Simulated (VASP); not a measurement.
Set up this calculation in VASP 6.6.1, as the native input.

```
Task                   : relaxation of cell and atoms
Functional             : PBE
Potentials or basis    : VASP PAW PBE potentials, release 64 (Zr_sv, B)
Cutoff                 : 600 eV
k mesh                 : 18 × 18 × 18
Occupations            : gaussian, width 0.1 eV
Spin                   : no spin polarisation
Dipole correction      : no
Further INCAR settings : ALGO = Normal; EDIFF = 1e-06; IBRION = 2; EDIFFG = -0.01; NSW = 100; ISIF = 3
```

The structure of ZrB2 lies in POSCAR:

```
ZrB2
1.0
   -1.7292197595      1.7292197595      3.1637098709
    1.7292197595     -1.7292197595      3.1637098709
    1.7292197595      1.7292197595     -3.1637098709
Zr B
1 2
Direct
    0.0000000000      0.0000000000      0.0000000000
    0.6229712790      0.6229712790      0.0000000000
    0.3770287210      0.3770287210      0.0000000000
```

These files were run (other wordings do the same):

INCAR

```
SYSTEM = ZrB2
PREC = Accurate
ENCUT = 600
EDIFF = 1E-6
ISMEAR = 0
SIGMA = 0.1
LREAL = .False.
LASPH = .True.
NELM = 100
ALGO = Normal
ISIF = 3
LWAVE = .False.
LCHARG = .False.
GGA = PE
IBRION = 2
NSW = 100
EDIFFG = -0.01
```

KPOINTS

```
Automatic mesh
0
Gamma
  18 18 18
  0 0 0
```

Potentials or basis: VASP PAW PBE potentials, release 64 (Zr_sv, B).

Launch:

```bash
$ cat potpaw_PBE.64/Zr_sv/POTCAR potpaw_PBE.64/B/POTCAR > POTCAR
$ mpirun -np 1 vasp_std > vasp.out
```

Results of the run:

* Relaxed volume: 12.63 Å³/atom
* Relaxed cell: a = 3.998 Å, b = 3.998 Å, c = 3.998 Å, α = 128.66°, β = 128.66°, γ = 75.56°
* Space group after relaxing (to 0.1 Å): I4/mmm (No. 139)
* Energy gained by relaxing: 0.1 meV/atom
* Ionic steps: 5
* Pressure after relaxing: 0.0 GPa
* Band gap on the k mesh: zero (bands 9 and 10 overlap by 1.71 eV)

Wall time 11 min on 1 thread of AMD EPYC 7R43 64-Core Processor (Zen 3) (shared host), peak memory 0.42 GiB.
